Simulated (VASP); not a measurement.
# TiAl (Pm) in VASP: further runs

The runs below take TiAl through single point, with PBEsol.

Program: VASP 6.6.1. These are calculated values, not measurements. Logs are shortened: lines on timing, memory, paths and dates and some standing lists are left out, and cuts for length are marked.

### 1 The cell of the first run

It takes space group Pm (No. 6, monoclinic). The conventional cell has a = 2.867 Å, b = 4.678 Å, c = 2.867 Å, α = 90.00°, β = 120.00°, γ = 90.00°. Within 3.6 Å of Ti (site symmetry m) lie 6 Al at 2.76 to 3.03 Å and 6 Ti at 2.87 Å. Within 3.6 Å of Al (site symmetry m) lie 6 Ti at 2.76 to 3.03 Å and 6 Al at 2.87 Å.

### 2 Single point, PBEsol (atom 1 (Ti) moved by (-0.200, +0.200) A along x and y)

INCAR reads:

```
SYSTEM = TiAl
ALGO = Fast ; EDIFF = 1E-6
ENCUT = 520 ; GGA = PS
ISIF = 2 ; ISMEAR = 0
LASPH = .TRUE. ; LCHARG = .TRUE.
LELF = .TRUE. ; LREAL = .FALSE.
LVHAR = .TRUE. ; LWAVE = .FALSE.
NBANDS = 14 ; NELM = 60
PREC = Accurate ; SIGMA = 0.15
```

KPOINTS reads:

```
k-points
0
G
  18 18 10
  0 0 0
```

POSCAR reads:

```
TiAl
1.0
    2.8672622327      0.0000000000      0.0000000000
   -1.4336311163      2.4831219328      0.0000000000
    0.0000000000      0.0000000000      4.6780830000
Ti Al
1 1
Direct
   -0.0294810657      0.0805437693      0.0000000000
    0.3333333333      0.6666666667      0.5000000000
```

Potentials or basis: VASP PAW PBE potentials, release 64 (Ti_sv, Al).

Launch:

```bash
$ cat potpaw_PBE.64/Ti_sv/POTCAR potpaw_PBE.64/Al/POTCAR > POTCAR
$ mpirun -np 1 vasp_std > vasp.out
```

OUTCAR:

```text
SYSTEM = TiAl
   EDIFF = 1E-6
   ENCUT = 520
   GGA = PS
   ISIF = 2
   ISMEAR = 0
   LASPH = .TRUE.
   LREAL = .FALSE.
   NELM = 60
   PREC = Accurate

 ion  position               nearest neighbor table
   1  0.971  0.081  0.000-   2 2.76   2 2.76   2 2.84   2 2.84   2 3.03   2 3.03
   2  0.333  0.667  0.500-   1 2.76   1 2.76   1 2.84   1 2.84   1 3.03   1 3.03

  LATTYP: Found a hexagonal cell.
 ALAT       =     2.8672622327
 C/A-ratio  =     1.6315504549

  Lattice vectors:

 A1 = (   2.8672622327,   0.0000000000,   0.0000000000)
 A2 = (  -1.4336311163,   2.4831219328,   0.0000000000)
 A3 = (   0.0000000000,   0.0000000000,   4.6780830000)

Analysis of symmetry for initial positions (statically):
=====================================================================
 Subroutine PRICEL returns:
 Original cell was already a primitive cell.

 Routine SETGRP: Setting up the symmetry group for a
 hexagonal supercell.

 Subroutine GETGRP returns: Found  2 space group operations
 (whereof  2 operations were pure point group operations)
 out of a pool of 24 trial point group operations.

The static configuration has the point symmetry C_1h.

Analysis of symmetry for dynamics (positions and initial velocities):
=====================================================================
 Subroutine PRICEL returns:
 Original cell was already a primitive cell.

 Routine SETGRP: Setting up the symmetry group for a
 hexagonal supercell.

 Subroutine GETGRP returns: Found  2 space group operations
 (whereof  2 operations were pure point group operations)
 out of a pool of 24 trial point group operations.

The dynamic configuration has the point symmetry C_1h.

 Subroutine INISYM returns: Found  2 space group operations
 (whereof  2 operations are pure point group operations),
 and found     1 'primitive' translations

----------------------------------------------------------------------------------------

                                     Primitive cell

  volume of cell :      33.3068

  direct lattice vectors                    reciprocal lattice vectors
     2.867262233  0.000000000  0.000000000     0.348764751  0.201359423  0.000000000
    -1.433631116  2.483121933  0.000000000     0.000000000  0.402718846  0.000000000
     0.000000000  0.000000000  4.678083000     0.000000000  0.000000000  0.213762774

  length of vectors
     2.867262233  2.867262233  4.678083000     0.402718846  0.402718846  0.213762774

  position of ions in fractional coordinates (direct lattice)
     0.970518934  0.080543769  0.000000000
     0.333333333  0.666666667  0.500000000

  ion indices of the primitive-cell ions
   primitive index   ion index
[... 88 lines left out ...]
   EFERMI =   0.00;   METHOD = LEGACY
   ISMEAR =     0;   SIGMA  =   0.15  broadening in eV -4-tet -1-fermi 0-gaus
   EFERMI_NEDOS =   21; number of points for ismear=-14 and -15
   IALGO  =     68    algorithm
   IMIX   =      4    mixing-type and parameters
     AMIX     =   0.40;   BMIX     =  1.00
     AMIX_MAG =   1.60;   BMIX_MAG =  1.00
  volume/ion in A,a.u.               =      16.65       112.38
  Fermi-wavevector in a.u.,A,eV,Ry     =   1.254857  2.371335 21.424622  1.574665
  Thomas-Fermi vector in A             =   2.388641
   LORBIT       =      0    0 simple, 1 ext, 2 COOP (PROOUT), +10 PAW based schemes
   GGA     = PS    functional components
   LHFCALC =     F    Hartree Fock is set to
   AEXX    =    0.0000 exact exchange contribution
   IVDW    =     0    specifies the selected vdW correction
   LEPSILON=     F    determine dielectric tensor
   LRPA    =     F    only Hartree local field effects (RPA)
 non-spin polarized calculation
 RMM-DIIS sequential band-by-band and
 Gauss-broadening in eV      SIGMA  =   0.15
  energy-cutoff  :      520.00
  volume of cell :       33.31
 maximum number of plane-waves:       917
 NGX is ok and might be reduce to    24

 number of electron      15.0000000 magnetization

 Free energy of the ion-electron system (eV)
  ---------------------------------------------------
  ext. energy  EPLUGINS =         0.00000000
  ---------------------------------------------------
  free energy    TOTEN  =       -12.87533402 eV

  energy without entropy =      -12.84780975  energy(sigma->0) =      -12.86157188

 E-fermi :   7.7702     XC(G=0): -11.0306

 val. band max:        7.7701140191   @ k =  -0.3889   0.3889   0.5000
 cond. band min:       7.7709664199   @ k =   0.1667   0.3889  -0.4000
 fundamental gap:      0.0008524009
 Fermi energy:         7.7701845961

 k-point     1 :       0.0000    0.0000    0.0000
  band No.  band energies     occupation
      1     -48.5118      2.00000
      2     -24.9358      2.00000
      3     -24.5210      2.00000
      4     -24.5006      2.00000
      5      -1.1479      2.00000
      6       5.4732      2.00000
      7       5.9532      2.00000
      8       9.0383      0.00000
      9       9.0714      0.00000
     10      10.4756      0.00000
     11      10.5878      0.00000
     12      11.6382      0.00000
     13      20.6261      0.00000
     14      20.8269      0.00000
[... 377 lines left out ...]
      1     -48.4178      2.00000
      2     -25.0704      2.00000
      3     -24.8428      2.00000
      4     -24.6480      2.00000
      5       3.3656      2.00000
      6       5.7197      2.00000
      7       6.1288      2.00000
      8       6.8354      2.00000
      9       9.9176      0.00000
     10      11.6238      0.00000
     11      11.7054      0.00000
     12      12.0484      0.00000
     13      12.9524      0.00000
     14      15.7922      0.00000

 [... further k-points ...]

------------------------ aborting loop because EDIFF is reached ----------------------------------------

  FORCE on cell =-STRESS in cart. coord.  units (eV):
  Direction    XX          YY          ZZ          XY          YZ          ZX
  --------------------------------------------------------------------------------------
  -------------------------------------------------------------------------------------
  Total       -1.0680875      0.0484961     -0.4259326      0.6305624      0.0000000      0.0000000
  in kB      -51.3788099      2.3328369    -20.4888733     30.3322956      0.0000000      0.0000000
  external PRESSURE =     -23.1782821 kB  Pullay stress =       0.0000000 kB

 VOLUME and BASIS-vectors are now :
 -----------------------------------------------------------------------------
  energy-cutoff  :      520.00
  volume of cell :       33.31
      direct lattice vectors                 reciprocal lattice vectors
     2.867262233  0.000000000  0.000000000     0.348764751  0.201359423  0.000000000
    -1.433631116  2.483121933  0.000000000     0.000000000  0.402718846  0.000000000
     0.000000000  0.000000000  4.678083000     0.000000000  0.000000000  0.213762774

 POSITION                                       TOTAL-FORCE (eV/Angst)
 -----------------------------------------------------------------------------------
      2.66726      0.20000      0.00000         0.187868     -0.374445      0.000000
     -0.00000      1.65541      2.33904        -0.187868      0.374445      0.000000
 -----------------------------------------------------------------------------------
    total drift:                               -0.000028     -0.000034     -0.000000

  FREE ENERGIE OF THE ION-ELECTRON SYSTEM (eV)
  ---------------------------------------------------
  free  energy   TOTEN  =       -12.8753340197 eV

  energy  without entropy=      -12.8478097478  energy(sigma->0) =      -12.86157188
```

stdout:

```text
POSCAR found type information on POSCAR TiAl
 POSCAR found :  2 types and       2 ions
 scaLAPACK will be used
 -----------------------------------------------------------------------------
|                                                                             |
|                                                                             |
[... 19 lines left out ...]
WARNING in EDDRMM: call to ZHEGV failed, returncode =   6  3      6
WARNING in EDDRMM: call to ZHEGV failed, returncode =   6  3     13
WARNING in EDDRMM: call to ZHEGV failed, returncode =   8  4     14
WARNING in EDDRMM: call to ZHEGV failed, returncode =   6  3     11
WARNING in EDDRMM: call to ZHEGV failed, returncode =   6  3     10
WARNING in EDDRMM: call to ZHEGV failed, returncode =   6  3     10
WARNING in EDDRMM: call to ZHEGV failed, returncode =   8  4     13
WARNING in EDDRMM: call to ZHEGV failed, returncode =   8  4     10
```

Run time: 23 min. Hardware: 1 thread of Intel Xeon 8259CL, shared host; peak memory 0.56 GiB.

What came out:

```
Free energy            : -12.8753 eV
Pressure               : -2.3 GPa
Largest force          : 0.419 eV/Å
Band gap on the k mesh : zero (an odd number of electrons rules out a gap without spin polarisation)
```

Forces on the atoms (eV/Å):
```
Ti   0.188 -0.374  0.000
Al  -0.188  0.374  0.000
```

Stress tensor (GPa, compression positive):
```
-5.14  3.03  0.00
 3.03  0.23  0.00
 0.00  0.00 -2.05
```

Levels at points of the mesh, in eV from the Fermi level:
```
           k point  band 6  band 7  band 8  band 9  band 10  band 11
(0.00, 0.00, 0.00)   -2.30   -1.82    1.27    1.30     2.71     2.82
(0.50, 0.00, 0.00)   -2.79   -1.58   -1.00    2.12     3.97     4.03
(0.00, 0.50, 0.00)   -2.77   -1.64   -1.01    2.13     3.97     4.00
(0.50, 0.50, 0.00)   -2.86   -1.33   -0.96    2.05     3.73     3.97
(0.00, 0.00, 0.50)   -5.26   -0.46    1.29    1.32     2.64     2.74
(0.50, 0.00, 0.50)   -2.42   -1.76    0.47    0.91     1.91     2.98
(0.00, 0.50, 0.50)   -2.46   -1.70    0.41    0.91     1.93     3.02
(0.50, 0.50, 0.50)   -2.26   -1.96    0.68    0.99     1.86     2.74
```

Caveat: the cell differs from its parent crystal (atom 1 (Ti) moved by (-0.200, +0.200) A along x and y); the stress differs along the axes, from -5 to 0 GPa; the PAW data sets were made with another functional, which shifts forces and pressure a little.

(Continued in part 2 of 2.)
